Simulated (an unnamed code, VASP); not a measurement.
## One calculation of Y, two programs

File INCAR:

```
  ALGO = Normal
  EDIFF = 1E-8
  ENCUT = 520
  GGA = CA
  ISIF = 2
  ISMEAR = -1
  LASPH = True
  LCHARG = False
  LEFG = True
  LREAL = False
  LWAVE = False
  NBANDS = 12
  NELM = 100
  PREC = Accurate
  SIGMA = 0.05
```

Contents of KPOINTS:

```
k-points
0
Gamma
  13 13 13
```

The input POSCAR:

```
Y
1.0
    0.0248500000      2.4974250000      2.4974250000
    2.4974250000      0.0248500000      2.4974250000
    2.4974250000      2.4974250000      0.0248500000
Y
1
Direct
    0.0000000000      0.0000000000      0.0000000000
```

Input for the unnamed code:

```yaml
crystal:
  lattice:
    - [0.02485, 2.497425, 2.497425]
    - [2.497425, 0.02485, 2.497425]
    - [2.497425, 2.497425, 0.02485]
  atoms:
    - { symbol: "Y", position: [0.0, 0.0, 0.0] }
kpoints:
  mp_grid: { grid: [13, 13, 13] }
scf:
  occupations: { method: fermi_dirac, width: 0.05 }
hamiltonian:
  xc: lda
  pseudopotentials: { kind: all_electron, datasets: crystal }
output:
  forces: true
  stress: true
  eigenvalues: true
  efg: { contact_densities: true }
```

Change from the starting cell: equal xy, yz and zx shear strains of +1 %, crystal datasets.

Alike in both runs: task electric field gradients; functional LDA; k mesh 13 × 13 × 13; occupations fermi-dirac, width 0.05 eV; no spin polarisation.

|  | VASP | unnamed code |
| --- | --- | --- |
| version | VASP 6.6.1 | unnamed code |
| potentials or method | VASP PAW LDA potentials, release 64 (Y_sv), cutoff 520 eV | all-electron PAW with datasets made for the crystal, scalar-relativistic |

```tsv
	VASP	unnamed code	unnamed code less VASP
pressure (GPa)	-1.9	-1.7	+0.13
traceless stress, the component that is largest in VASP (GPa)	-0.34	-0.34	-0.001
size of Vzz on the site where it differs most (V/Å²)	6.8	7.0	+0.16
```

LDA's correlation is that of Perdew and Zunger in VASP and of Perdew and Wang (1992) in the unnamed code. The unnamed code ran all-electron here, and VASP with PAW potentials.

Run times:

|  | unnamed code | VASP |
| --- | --- | --- |
| wall time | 9.7 s | not given |
| run on | 1 thread | 1 core |
| processor | Arm Neoverse V2 | AMD EPYC 9R45 (Zen 5) |
| launch command | `dft run input.yaml --threads 1 --pin off --max-ram 3072MiB --backend cpu --events-out ev --progress --plain --runs-dir out` | `mpirun -np 1 vasp_std > vasp.out` |

Each run was timed once on a shared host, so it is rough. A run may also have computed things that aren't shown. The unnamed code was a development build. These times show the scale of the cost.
